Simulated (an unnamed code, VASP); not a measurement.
# BN in VASP and in the unnamed code

```
B N
1.0
     2.49824    0.00000    0.00000
    -1.24912    2.16354    0.00000
     0.00000    0.00000    6.63570
B N
2 2
Direct
  0.33333 0.66667 0.25000
  0.66667 0.33333 0.75000
  0.33333 0.66667 0.75000
  0.66667 0.33333 0.25000
```

Alike in both runs: task electric field gradients; functional PBE; k mesh 13 × 13 × 4; occupations fermi-dirac, width 0.02 eV; non-collinear spin, spin-orbit coupling.

|  | VASP | unnamed code |
| --- | --- | --- |
| version | VASP 6.6.1 | unnamed code |
| potentials or method | VASP PAW PBE potentials, release 64 (B, N) | plane-wave PAW, scalar-relativistic |
| plane-wave cutoff (eV) | 520 | 420 |
| valence electrons in the cell | 16 | 16 |

```csv
,VASP,unnamed code,unnamed code less VASP
pressure (GPa),5.1,5.1,-0.07
"traceless stress, the component that is largest in VASP (GPa)",-2.30,-2.09,+0.207
size of Vzz on the site where it differs most (V/Å²),35.3,28.3,-6.95
```

The functional is the same, so the differences come from potentials, cutoffs and numerics.

How long it took:

- unnamed code: 14 s of wall time on 1 thread of an Intel Xeon Platinum 8375C (Ice Lake), started by `dft run input.yaml --threads 1 --pin off --max-ram 3072MiB --backend cpu --events-out ev --progress --plain --runs-dir out`.

Each run was timed once on a shared host, so it is rough. A time includes anything else that the run computed. The unnamed code was a development build. These times show the scale of the cost.
